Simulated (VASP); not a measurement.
# ZrN (Fm-3m) in VASP: a series of runs

ZrN is run at these levels: PBE; tasks: single point.

Everything below comes from runs of VASP 6.6.1. Logs are shortened: lines on timing, memory, paths and dates and some standing lists are left out, and cuts for length are marked.

**1. The cell of the first run**

It takes space group Fm-3m (No. 225, cubic). The conventional cell has a = 4.600 Å, b = 4.600 Å, c = 4.600 Å, α = 90.00°, β = 90.00°, γ = 90.00°. Within 3.0 Å of Zr (site symmetry m-3m) lie 6 N at 2.30 Å. Within 3.0 Å of N (site symmetry m-3m) lie 6 Zr at 2.30 Å.

**2. Single point, PBE**

Input file INCAR:

```
ALGO = Normal
EDIFF = 1E-6
ENCUT = 600
GGA = PE
GGA_COMPAT = F
ISIF = 2
ISMEAR = 0
LASPH = T
LCHARG = T
LELF = T
LREAL = F
LVHAR = T
LWAVE = F
NBANDS = 16
NELM = 120
PREC = Accurate
SIGMA = 0.1
```

Input file KPOINTS:

```
k-points
0
Gamma
  11 11 11
```

Input file POSCAR:

```
ZrN
1.0
    0.0000000000      2.3000000000      2.3000000000
    2.3000000000      0.0000000000      2.3000000000
    2.3000000000      2.3000000000      0.0000000000
Zr N
1 1
Direct
    0.5000000000      0.5000000000      0.5000000000
    0.0000000000      0.0000000000      0.0000000000
```

Potentials or basis: VASP PAW PBE potentials, release 64 (Zr_sv, N).

Launch:

```
$ cat potpaw_PBE.64/Zr_sv/POTCAR potpaw_PBE.64/N/POTCAR > POTCAR
$ mpirun -np 1 vasp_std > vasp.out
```

OUTCAR:

```text
EDIFF = 1E-6
   ENCUT = 600
   GGA = PE
   ISIF = 2
   ISMEAR = 0
   LASPH = T
   LREAL = F
   NELM = 120
   PREC = Accurate

 ion  position               nearest neighbor table
   1  0.500  0.500  0.500-   2 2.30   2 2.30   2 2.30   2 2.30   2 2.30   2 2.30
   2  0.000  0.000  0.000-   1 2.30   1 2.30   1 2.30   1 2.30   1 2.30   1 2.30

  LATTYP: Found a face centered cubic cell.
 ALAT       =     4.6000000000

  Lattice vectors:

 A1 = (   0.0000000000,   2.3000000000,   2.3000000000)
 A2 = (   2.3000000000,   0.0000000000,   2.3000000000)
 A3 = (   2.3000000000,   2.3000000000,   0.0000000000)

Analysis of symmetry for initial positions (statically):
=====================================================================
 Subroutine PRICEL returns:
 Original cell was already a primitive cell.

 Routine SETGRP: Setting up the symmetry group for a
 face centered cubic supercell.

 Subroutine GETGRP returns: Found 48 space group operations
 (whereof 48 operations were pure point group operations)
 out of a pool of 48 trial point group operations.

The static configuration has the point symmetry O_h .

Analysis of symmetry for dynamics (positions and initial velocities):
=====================================================================
 Subroutine PRICEL returns:
 Original cell was already a primitive cell.

 Routine SETGRP: Setting up the symmetry group for a
 face centered cubic supercell.

 Subroutine GETGRP returns: Found 48 space group operations
 (whereof 48 operations were pure point group operations)
 out of a pool of 48 trial point group operations.

The dynamic configuration has the point symmetry O_h .

 Subroutine INISYM returns: Found 48 space group operations
 (whereof 48 operations are pure point group operations),
 and found     1 'primitive' translations

----------------------------------------------------------------------------------------

                                     Primitive cell

  volume of cell :      24.3340

  direct lattice vectors                    reciprocal lattice vectors
     0.000000000  2.300000000  2.300000000    -0.217391304  0.217391304  0.217391304
     2.300000000  0.000000000  2.300000000     0.217391304 -0.217391304  0.217391304
     2.300000000  2.300000000  0.000000000     0.217391304  0.217391304 -0.217391304

  length of vectors
     3.252691193  3.252691193  3.252691193     0.376532784  0.376532784  0.376532784

  position of ions in fractional coordinates (direct lattice)
     0.500000000  0.500000000  0.500000000
     0.000000000  0.000000000  0.000000000

  ion indices of the primitive-cell ions
   primitive index   ion index
                 1           1
                 2           2

----------------------------------------------------------------------------------------

 KPOINTS: k-points

Automatic generation of k-mesh.
 Grid dimensions read from file:
 generate k-points for:   11   11   11

 Generating k-lattice:

  Cartesian coordinates                     Fractional coordinates (reciprocal lattice)
    -0.019762846  0.019762846  0.019762846     0.090909091  0.000000000  0.000000000
     0.019762846 -0.019762846  0.019762846     0.000000000  0.090909091  0.000000000
     0.019762846  0.019762846 -0.019762846     0.000000000  0.000000000  0.090909091

  Length of vectors
     0.034230253  0.034230253  0.034230253

  Shift w.r.t. Gamma in fractional coordinates (k-lattice)
     0.000000000  0.000000000  0.000000000

 Subroutine IBZKPT returns following result:
 ===========================================

 Found     56 irreducible k-points:

 Following reciprocal coordinates:
            Coordinates               Weight
  0.000000  0.000000  0.000000      1.000000
  0.090909  0.000000  0.000000      8.000000
  0.181818  0.000000  0.000000      8.000000
  0.272727  0.000000  0.000000      8.000000
  0.363636  0.000000  0.000000      8.000000
  0.454545  0.000000  0.000000      8.000000
[... 16 lines left out ...]
 -0.272727  0.181818  0.000000     24.000000
 -0.181818  0.181818  0.000000     12.000000
 [... further k-points ...]
   k-points           NKPTS =     56   k-points in BZ     NKDIM =     56   number of bands    NBANDS=     16
   number of dos      NEDOS =    301   number of ions     NIONS =      2
   total plane-waves  NPLWV =  21952
   dimension x,y,z NGX =    28 NGY =   28 NGZ =   28
   dimension x,y,z NGXF=    56 NGYF=   56 NGZF=   56
   ions per type =               1   1
   NGX,Y,Z   is equivalent  to a cutoff of  14.31, 14.31, 14.31 a.u.
   NGXF,Y,Z  is equivalent  to a cutoff of  28.62, 28.62, 28.62 a.u.
 SYSTEM =  unknown system
   PREC   = accura    normal or accurate (medium, high low for compatibility)
   ISTART =      0    job   : 0-new  1-cont  2-samecut
   ICHARG =      2    charge: 1-file 2-atom 10-const
   ISPIN  =      1    spin polarized calculation?
   LNONCOLLINEAR =      F non collinear calculations
   LSORBIT =      F    spin-orbit coupling
   LASPH  =      T    aspherical Exc in radial PAW
   ENCUT  =  600.0 eV  44.10 Ry    6.64 a.u.   6.50  6.50  6.50*2*pi/ulx,y,z
   NELM   =    120;   NELMIN=  2; NELMDL= -5     # of ELM steps
   EDIFF  = 0.1E-05   stopping-criterion for ELM
   LREAL  =      F    real-space projection
   EDIFFG = 0.1E-04   stopping-criterion for IOM
   NSW    =      0    number of steps for IOM
   IBRION =     -1    ionic relax: 0-MD 1-quasi-New 2-CG
   NFREE  =      0    steps in history (QN), initial steepest desc. (CG)
   ISIF   =      2    stress and relaxation
   ISYM   =      2    0-nonsym 1-usesym 2-fastsym
   POTIM  = 0.5000    time-step for ionic-motion
   TEBEG  =    0.0;   TEEND  =   0.0 temperature during run
   PSTRESS=    0.0 pullay stress
   NELECT =      17.0000    total number of electrons
   NUPDOWN=      -1.0000    fix difference up-down
   EMIN   =  10.00;   EMAX   =-10.00  energy-range for DOS
   EFERMI =   0.00;   METHOD = LEGACY
   ISMEAR =     0;   SIGMA  =   0.10  broadening in eV -4-tet -1-fermi 0-gaus
   EFERMI_NEDOS =   21; number of points for ismear=-14 and -15
   IALGO  =     38    algorithm
   IMIX   =      4    mixing-type and parameters
     AMIX     =   0.40;   BMIX     =  1.00
     AMIX_MAG =   1.60;   BMIX_MAG =  1.00
  volume/ion in A,a.u.               =      12.17        82.11
  Fermi-wavevector in a.u.,A,eV,Ry     =   1.452624  2.745062 28.709889  2.110117
  Thomas-Fermi vector in A             =   2.569985
   LORBIT       =      0    0 simple, 1 ext, 2 COOP (PROOUT), +10 PAW based schemes
   GGA     = PE    functional components
   LHFCALC =     F    Hartree Fock is set to
   AEXX    =    0.0000 exact exchange contribution
   IVDW    =     0    specifies the selected vdW correction
   LEPSILON=     F    determine dielectric tensor
   LRPA    =     F    only Hartree local field effects (RPA)
 non-spin polarized calculation
 Gauss-broadening in eV      SIGMA  =   0.10
  energy-cutoff  :      600.00
  volume of cell :       24.33
 maximum number of plane-waves:       869
 NGX is ok and might be reduce to    28

 number of electron      17.0000000 magnetization

 Free energy of the ion-electron system (eV)
  ---------------------------------------------------
  ext. energy  EPLUGINS =         0.00000000
  ---------------------------------------------------
  free energy    TOTEN  =       -20.36844416 eV

  energy without entropy =      -20.36387796  energy(sigma->0) =      -20.36616106

 E-fermi :  11.7981     XC(G=0): -12.4523

 val. band max:       11.7631971542   @ k =  -0.0909   0.0909   0.0000
 cond. band min:      11.8055261314   @ k =  -0.0909   0.0909   0.0000
 fundamental gap:      0.0423289772
 Fermi energy:        11.7981362176

 k-point     1 :       0.0000    0.0000    0.0000
  band No.  band energies     occupation
      1     -37.7755      2.00000
      2     -15.4067      2.00000
      3     -15.4067      2.00000
      4     -15.4067      2.00000
      5      -4.3888      2.00000
      6       9.1988      2.00000
[... 8 lines left out ...]
     15      21.0097      0.00000
     16      34.1508      0.00000

 k-point     2 :       0.0909    0.0000    0.0000
  band No.  band energies     occupation
      1     -37.7649      2.00000
      2     -15.5053      2.00000
      3     -15.4141      2.00000
      4     -15.4141      2.00000
      5      -4.2260      2.00000
      6       8.5299      2.00000
[... 8 lines left out ...]
     15      21.5555      0.00000
     16      32.4163      0.00000

 k-point     3 :       0.1818    0.0000    0.0000
  band No.  band energies     occupation
      1     -37.7364      2.00000
      2     -15.7600      2.00000
      3     -15.4337      2.00000
      4     -15.4337      2.00000
      5      -3.7893      2.00000
      6       7.2371      2.00000
[... 8 lines left out ...]
     15      22.8960      0.00000
     16      30.1296      0.00000

 k-point     4 :       0.2727    0.0000    0.0000
  band No.  band energies     occupation
      1     -37.6988      2.00000
      2     -16.0747      2.00000
      3     -15.4593      2.00000
      4     -15.4593      2.00000
      5      -3.2067      2.00000
      6       5.9424      2.00000
[... 8 lines left out ...]
     15      24.0169      0.00000
     16      28.1718      0.00000
[... 324 lines left out ...]
 k-point    22 :      -0.3636    0.1818    0.0000
  band No.  band energies     occupation
      1     -37.6310      2.00000
      2     -16.3475      2.00000
      3     -15.7323      2.00000
      4     -15.5222      2.00000
      5      -2.6564      2.00000
      6       4.9461      2.00000
[... 8 lines left out ...]
     15      23.7674      0.00000
     16      24.3039      0.00000

 k-point    23 :      -0.2727    0.1818    0.0000
  band No.  band energies     occupation
      1     -37.6542      2.00000
      2     -16.2122      2.00000
      3     -15.7104      2.00000
      4     -15.4777      2.00000
      5      -2.8390      2.00000
      6       5.2102      2.00000
[... 8 lines left out ...]
     15      24.2583      0.00000
     16      24.6833      0.00000

 k-point    24 :      -0.1818    0.1818    0.0000
  band No.  band energies     occupation
      1     -37.6862      2.00000
      2     -16.0387      2.00000
      3     -15.6298      2.00000
      4     -15.4414      2.00000
      5      -3.1678      2.00000
      6       5.7765      2.00000
[... 8 lines left out ...]
     15      24.5139      0.00000
     16      25.6639      0.00000

 [... further k-points ...]

------------------------ aborting loop because EDIFF is reached ----------------------------------------

  FORCE on cell =-STRESS in cart. coord.  units (eV):
  Direction    XX          YY          ZZ          XY          YZ          ZX
  --------------------------------------------------------------------------------------
  -------------------------------------------------------------------------------------
  Total       -0.1002607     -0.1002607     -0.1002607     -0.0000000      0.0000000     -0.0000000
  in kB       -6.6012722     -6.6012722     -6.6012722     -0.0000000      0.0000000     -0.0000000
  external PRESSURE =      -6.6012722 kB  Pullay stress =       0.0000000 kB

 VOLUME and BASIS-vectors are now :
 -----------------------------------------------------------------------------
  energy-cutoff  :      600.00
  volume of cell :       24.33
      direct lattice vectors                 reciprocal lattice vectors
     0.000000000  2.300000000  2.300000000    -0.217391304  0.217391304  0.217391304
     2.300000000  0.000000000  2.300000000     0.217391304 -0.217391304  0.217391304
     2.300000000  2.300000000  0.000000000     0.217391304  0.217391304 -0.217391304

 POSITION                                       TOTAL-FORCE (eV/Angst)
 -----------------------------------------------------------------------------------
      2.30000      2.30000      2.30000         0.000000     -0.000000     -0.000000
      0.00000      0.00000      0.00000        -0.000000      0.000000      0.000000
 -----------------------------------------------------------------------------------
    total drift:                                0.000000      0.000000      0.000000

  FREE ENERGIE OF THE ION-ELECTRON SYSTEM (eV)
  ---------------------------------------------------
  free  energy   TOTEN  =       -20.3684441612 eV

  energy  without entropy=      -20.3638779601  energy(sigma->0) =      -20.36616106
```

Run time: 25 s. Hardware: 1 thread of Intel Xeon Platinum 8259CL at 2.50GHz (Skylake/Cascade Lake), shared host; peak memory 0.17 GiB.

What came out:

- Free energy: -20.3684 eV
- Pressure: -0.7 GPa
- Band gap on the k mesh: zero (an odd number of electrons rules out a gap without spin polarisation)

Caveat: an odd number of electrons without spin polarisation forces a metal; a magnetic or distorted state may lie lower.

**3. Single point, PBE**

This run uses another cell than the first one, of 12.65 Å³/atom.

Input file INCAR:

```
SYSTEM = ZrN
PREC = Accurate ; ENCUT = 600
EDIFF = 1E-6 ; ISMEAR = 0
SIGMA = 0.1 ; LREAL = .False.
LASPH = .True. ; NELM = 120
ALGO = Normal ; ISIF = 2
LWAVE = .False. ; LCHARG = .False.
GGA = PE ; NBANDS = 16
GGA_COMPAT = .False.
```

Input file KPOINTS:

```
regular mesh
0
Gamma
  11 11 11
  0 0 0
```

Input file POSCAR:

```
ZrN
1.0
    0.0000000000      2.3302666288      2.3302666288
    2.3302666288      0.0000000000      2.3302666288
    2.3302666288      2.3302666288      0.0000000000
Zr N
1 1
Direct
    0.5000000000      0.5000000000      0.5000000000
    0.0000000000      0.0000000000      0.0000000000
```

Potentials or basis: VASP PAW PBE potentials, release 64 (Zr_sv, N).

Launch:

```
$ cat potpaw_PBE.64/Zr_sv/POTCAR potpaw_PBE.64/N/POTCAR > POTCAR
$ mpirun -np 1 vasp_std > vasp.out
```

OUTCAR:

```text
SYSTEM = ZrN
   PREC = Accurate
   ENCUT = 600
   EDIFF = 1E-6
   ISMEAR = 0
   LREAL = .False.
   LASPH = .True.
   NELM = 120
   ISIF = 2
   GGA = PE

 ion  position               nearest neighbor table
   1  0.500  0.500  0.500-   2 2.33   2 2.33   2 2.33   2 2.33   2 2.33   2 2.33
   2  0.000  0.000  0.000-   1 2.33   1 2.33   1 2.33   1 2.33   1 2.33   1 2.33

  LATTYP: Found a face centered cubic cell.
 ALAT       =     4.6605332576

  Lattice vectors:

 A1 = (   0.0000000000,   2.3302666288,   2.3302666288)
 A2 = (   2.3302666288,   0.0000000000,   2.3302666288)
 A3 = (   2.3302666288,   2.3302666288,   0.0000000000)

Analysis of symmetry for initial positions (statically):
=====================================================================
 Subroutine PRICEL returns:
 Original cell was already a primitive cell.

 Routine SETGRP: Setting up the symmetry group for a
 face centered cubic supercell.

 Subroutine GETGRP returns: Found 48 space group operations
 (whereof 48 operations were pure point group operations)
 out of a pool of 48 trial point group operations.

The static configuration has the point symmetry O_h .

Analysis of symmetry for dynamics (positions and initial velocities):
=====================================================================
 Subroutine PRICEL returns:
 Original cell was already a primitive cell.

 Routine SETGRP: Setting up the symmetry group for a
 face centered cubic supercell.

 Subroutine GETGRP returns: Found 48 space group operations
 (whereof 48 operations were pure point group operations)
 out of a pool of 48 trial point group operations.

The dynamic configuration has the point symmetry O_h .

 Subroutine INISYM returns: Found 48 space group operations
 (whereof 48 operations are pure point group operations),
 and found     1 'primitive' translations

----------------------------------------------------------------------------------------

                                     Primitive cell

  volume of cell :      25.3074

[... 109 lines left out ...]
  volume/ion in A,a.u.               =      12.65        85.39
  Fermi-wavevector in a.u.,A,eV,Ry     =   1.433757  2.709408 27.968937  2.055659
  Thomas-Fermi vector in A             =   2.553240
   LORBIT       =      0    0 simple, 1 ext, 2 COOP (PROOUT), +10 PAW based schemes
   GGA     = PE    functional components
   LHFCALC =     F    Hartree Fock is set to
   AEXX    =    0.0000 exact exchange contribution
   IVDW    =     0    specifies the selected vdW correction
   LEPSILON=     F    determine dielectric tensor
   LRPA    =     F    only Hartree local field effects (RPA)
 non-spin polarized calculation
 Gauss-broadening in eV      SIGMA  =   0.10
  energy-cutoff  :      600.00
  volume of cell :       25.31
 maximum number of plane-waves:       875
   NGX = 13   NGY = 13   NGZ = 13

 number of electron      17.0000000 magnetization

 Free energy of the ion-electron system (eV)
  ---------------------------------------------------
  ext. energy  EPLUGINS =         0.00000000
  ---------------------------------------------------
  free energy    TOTEN  =       -20.33789901 eV

  energy without entropy =      -20.33319829  energy(sigma->0) =      -20.33554865

 E-fermi :  11.2986     XC(G=0): -12.2485

 val. band max:       11.2648236739   @ k =  -0.0909   0.0909   0.0000
 cond. band min:      11.3082645664   @ k =  -0.0909   0.0909   0.0000
 fundamental gap:      0.0434408926
 Fermi energy:        11.2986405512

 k-point     1 :       0.0000    0.0000    0.0000
  band No.  band energies     occupation
      1     -38.3828      2.00000
      2     -16.0487      2.00000
      3     -16.0487      2.00000
      4     -16.0487      2.00000
      5      -4.7125      2.00000
      6       8.7583      2.00000
[... 433 lines left out ...]
      3     -16.2426      2.00000
      4     -16.0805      2.00000
      5      -3.5899      2.00000
      6       5.4346      2.00000
[... 8 lines left out ...]
     15      23.6807      0.00000
     16      24.7257      0.00000

 [... further k-points ...]

------------------------ aborting loop because EDIFF is reached ----------------------------------------

  FORCE on cell =-STRESS in cart. coord.  units (eV):
  Direction    XX          YY          ZZ          XY          YZ          ZX
  --------------------------------------------------------------------------------------
  -------------------------------------------------------------------------------------
  Total       -1.5068174     -1.5068174     -1.5068174      0.0000000      0.0000000     -0.0000000
  in kB      -95.3947253    -95.3947253    -95.3947253      0.0000000      0.0000000     -0.0000000
  external PRESSURE =     -95.3947253 kB  Pullay stress =       0.0000000 kB

 VOLUME and BASIS-vectors are now :
 -----------------------------------------------------------------------------
  energy-cutoff  :      600.00
  volume of cell :       25.31
      direct lattice vectors                 reciprocal lattice vectors
     0.000000000  2.330266629  2.330266629    -0.214567721  0.214567721  0.214567721
     2.330266629  0.000000000  2.330266629     0.214567721 -0.214567721  0.214567721
     2.330266629  2.330266629  0.000000000     0.214567721  0.214567721 -0.214567721

 POSITION                                       TOTAL-FORCE (eV/Angst)
 -----------------------------------------------------------------------------------
      2.33027      2.33027      2.33027         0.000000     -0.000000     -0.000000
      0.00000      0.00000      0.00000         0.000000      0.000000      0.000000
 -----------------------------------------------------------------------------------
    total drift:                                0.000000      0.000000      0.000000

  FREE ENERGIE OF THE ION-ELECTRON SYSTEM (eV)
  ---------------------------------------------------
  free  energy   TOTEN  =       -20.3378990083 eV

  energy  without entropy=      -20.3331982929  energy(sigma->0) =      -20.33554865
```

It took 24 s on 1 thread of Intel Xeon Platinum 8259CL at 2.50GHz (Skylake/Cascade Lake), shared host; peak memory 0.17 GiB.

What came out:

```
Free energy            : -20.3379 eV
Pressure               : -9.5 GPa
Band gap on the k mesh : zero (an odd number of electrons rules out a gap without spin polarisation)
```

Levels at points of the mesh, in eV from the Fermi level:
| k point | band 5 | band 6 | band 7 | band 8 | band 9 | band 10 | band 11 | band 12 | band 13 | band 14 |
| --- | --- | --- | --- | --- | --- | --- | --- | --- | --- | --- |
| (0.00, 0.00, 0.00) | -16.01 | -2.54 | -2.54 | -2.54 | -0.34 | -0.34 | -0.34 | 1.52 | 1.52 | 2.48 |

Caveat: the cell stands under tension; an odd number of electrons without spin polarisation forces a metal; a magnetic or distorted state may lie lower.

(Part 1 of 2 ends here.)

The gap in the log of VASP goes by the Fermi energy; the results here count the filled bands.